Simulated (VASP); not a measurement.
Set up this calculation in VASP 6.6.1, as the native input.

* Task: relaxation of cell and atoms
* Functional: PBE
* Potentials or basis: VASP PAW PBE potentials, release 64 (Si, C_h)
* Cutoff: 1300 eV
* k mesh: 6 × 6 × 2
* Occupations: gaussian, width 0.1 eV
* Spin: no spin polarisation
* Dipole correction: no
* Further INCAR settings: ALGO = Normal; EDIFF = 1e-07; IBRION = 2; EDIFFG = -0.04; NSW = 90; ISIF = 3

The structure of SiC3 lies in POSCAR:

```
SiC3
1.0
    2.6667169800      0.0000000000      0.0000000000
    0.0000000000      2.6667169800      0.0000000000
    0.0000000000      0.0000000000      7.5426146400
Si C
1 3
Direct
    0.0000000000      0.0000000000      0.0000000000
    0.5000000000      0.5000000000      0.2500000000
    0.0000000000      0.0000000000      0.5000000000
    0.5000000000      0.5000000000      0.7500000000
```

The input as run:

INCAR

```
SYSTEM = SiC3
ALGO = Normal
EDIFF = 1E-7
EDIFFG = -0.04
ENCUT = 1300
GGA = PE
GGA_COMPAT = .FALSE.
IBRION = 2
ISIF = 3
ISMEAR = 0
LASPH = .TRUE.
LCHARG = .FALSE.
LREAL = .FALSE.
LWAVE = .FALSE.
NELM = 120
NELMIN = 4
NSW = 90
PREC = Accurate
SIGMA = 0.1
```

KPOINTS

```
k-points
0
G
  6 6 2
  0 0 0
```

Potentials or basis: VASP PAW PBE potentials, release 64 (Si, C_h).

Launch:

```sh
$ cat potpaw_PBE.64/Si/POTCAR potpaw_PBE.64/C_h/POTCAR > POTCAR
$ mpirun -np 1 vasp_std > vasp.out
```

Results of the run:

```yaml
Relaxed_volume: 9.66 Å³/atom
Relaxed_cell: a = 3.117 Å, b = 3.117 Å, c = 3.978 Å, α = 90.00°, β = 90.00°, γ = 90.00°
Space_group_after_relaxing_to_0.1_Å: P4/mmm (No. 123)
Pressure_after_relaxing: -0.4 GPa
Largest_force_after_relaxing: 0.029 eV/Å
Band_gap_on_the_k_mesh: zero (bands 8 and 9 overlap by 2.38 eV)
```

Caveat: the k points lie up to 0.79 Å⁻¹ apart in the final cell, too coarse for converged energies and pressures of a metal; the volume moved by over 15 % at a fixed basis, so the end points are rough.

Run time: 11 min on 1 thread of Intel(R) Xeon(R) 6975P-C (Granite Rapids), on a shared host, peak memory 0.37 GiB.
